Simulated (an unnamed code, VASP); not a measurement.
# N in VASP and in the unnamed code

File INCAR:

```
SYSTEM = N
ALGO = Normal
EDIFF = 1E-6
ENCUT = 1330
GGA = PE
GGA_COMPAT = .FALSE.
ISIF = 2
ISMEAR = -1
LASPH = .TRUE.
LCHARG = .FALSE.
LREAL = .FALSE.
LWAVE = .FALSE.
NBANDS = 30
NELM = 120
PREC = Accurate
SIGMA = 0.05
```

The input KPOINTS:

```
k-points
0
G
  5 5 5
  0 0 0
```

POSCAR

```
N
1.0
    5.5605176600      0.0000000000      0.0000000000
    0.0000000000      5.5605176600      0.0000000000
    0.0000000000      0.0000000000      5.5605176600
N
8
Direct
    0.0573973300      0.4426026700      0.5573973300
    0.4426026700      0.5573973300      0.0573973300
    0.5573973300      0.0573973300      0.4426026700
    0.9426026700      0.9426026700      0.9426026700
    0.9426026700      0.5573973300      0.4426026700
    0.5573973300      0.4426026700      0.9426026700
    0.4426026700      0.9426026700      0.5573973300
    0.0573973300      0.0573973300      0.0573973300
```

input.yaml

```yaml
crystal:
  lattice:
    - [5.56051766, 0.0, 0.0]
    - [0.0, 5.56051766, 0.0]
    - [0.0, 0.0, 5.56051766]
  atoms:
    - { symbol: "N", position: [0.05739733, 0.44260267, 0.55739733] }
    - { symbol: "N", position: [0.44260267, 0.55739733, 0.05739733] }
    - { symbol: "N", position: [0.55739733, 0.05739733, 0.44260267] }
    - { symbol: "N", position: [0.94260267, 0.94260267, 0.94260267] }
    - { symbol: "N", position: [0.94260267, 0.55739733, 0.44260267] }
    - { symbol: "N", position: [0.55739733, 0.44260267, 0.94260267] }
    - { symbol: "N", position: [0.44260267, 0.94260267, 0.55739733] }
    - { symbol: "N", position: [0.05739733, 0.05739733, 0.05739733] }
hamiltonian:
  xc: pbe
  pseudopotentials: { kind: paw }
kpoints:
  mp_grid: { grid: [5, 5, 5] }
  band_path:
    path:
      - [[0.0, 0.0, 0.0], [0.0, 0.5, 0.0], [0.5, 0.5, 0.0], [0.0, 0.0, 0.0], [0.5, 0.5, 0.5], [0.0, 0.5, 0.0]]
      - [[0.5, 0.5, 0.0], [0.5, 0.5, 0.5]]
    npoints: 10
scf:
  occupations: { method: fermi_dirac, width: 0.05 }
  n_extra_bands: 20
output:
  forces: true
  stress: true
  eigenvalues: true
  fatbands: false
```

Alike in both runs: functional PBE; k mesh 5 × 5 × 5; occupations fermi-dirac, width 0.05 eV; no spin polarisation.

|  | VASP | unnamed code |
| --- | --- | --- |
| version | VASP 6.6.1 | unnamed code |
| potentials or method | VASP PAW PBE potentials, release 64 (N_h) | unnamed-code PAW |
| plane-wave cutoff (eV) | 1330 | 420 |
| valence electrons in the cell | 40 | 40 |
| task | single point | band structure |

|  | VASP | unnamed code | unnamed code less VASP |
| --- | --- | --- | --- |
| gap on the k mesh at the Fermi level (eV) | 7.29 | 7.28 | -0.005 |
| least direct gap on the mesh (eV) | 7.32 | 7.31 | -0.005 |
| pressure (GPa) | -0.1 | 0.0 | +0.08 |
| rms of the force components (eV/Å) | 0.324 | 0.347 | +0.0239 |

Atom by atom the forces differ by 0.024 eV/Å (rms over components).

Run times:

|  | VASP | unnamed code |
| --- | --- | --- |
| wall time | not given | 3.2 s |
| run on | 1 core | 4 threads |
| processor | Intel Xeon 6975P-C (Granite Rapids) | Intel Xeon Platinum 8259CL (Skylake/Cascade Lake) |
| launch command | `mpirun -np 1 vasp_std > vasp.out` | `dft run input.yaml --threads 4 --pin off --max-ram 11264MiB --backend cpu --events-out ev --progress --plain --runs-dir out` |

Each run was timed once on a host shared with other jobs, which can slow it. A run may also have computed things that aren't shown. The unnamed code was a development build.
